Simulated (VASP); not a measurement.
A run of VASP 6.6.1 is set up as follows.

Contents of INCAR:

```
SYSTEM = Si
PREC = Accurate ; ENCUT = 400
EDIFF = 1E-6 ; ISMEAR = 0
SIGMA = 0.02 ; LREAL = .False.
LASPH = .True. ; NELM = 120
ALGO = Normal ; ISIF = 2
LWAVE = .False. ; LCHARG = .True.
GGA = PE ; IVDW = 12
LELF = .True. ; LVHAR = .True.
NBANDS = 48 ; GGA_COMPAT = .False.
```

File KPOINTS:

```
Automatic mesh
0
Gamma
  2 2 2
  0 0 0
```

Contents of POSCAR:

```
Si
1.0
    0.0000000000      5.4300000000      5.4300000000
    5.4300000000      0.0000000000      5.4300000000
    5.4300000000      5.4300000000      0.0000000000
Si
17
Direct
   -0.0218417127      0.0099606814      0.0060104052
    0.1213983425      0.1229377532      0.1374499079
    0.0103337017     -0.0240703499      0.5071139963
    0.1212491713      0.1231965009      0.6185852670
    0.0014064457      0.4945246777      0.0053633517
    0.1142552486      0.6315250460      0.1271447514
    0.0011751381      0.4948303867      0.4988274401
    0.1346848066      0.6021142726      0.6316986188
    0.5092872928      0.0104366483      0.0055734807
    0.6106347145      0.1744091160      0.1078873849
    0.5089527624      0.0104592081      0.4754663904
    0.6408361878      0.1231295580      0.6182700737
    0.4858190608      0.5473209024     -0.0162912523
    0.6297837937      0.6319532228      0.1268088398
    0.5084441068      0.4947632597      0.4985660221
    0.6295054328      0.6320120626      0.6120085635
    0.3544657459      0.9428027624      0.8517885820
```

Potentials or basis: VASP PAW PBE potentials, release 64 (Si).

Launch:

```sh
$ cat potpaw_PBE.64/Si/POTCAR > POTCAR
$ mpirun -np 1 vasp_std > vasp.out
```

(1) What does it give for the largest force?

(2) Predict the dispersion energy per atom.

Answers

(1) 0.396 eV/Å.

(2) -0.332 eV.

Caveat: the k points lie up to 0.50 Å⁻¹ apart.

Run time: the PBE+D3(BJ) single point behind this (17 atoms in its input) needed 2.8 min (wall time) on one MPI rank of Intel Xeon (Emerald Rapids). The host was shared with other jobs, which can slow a run.
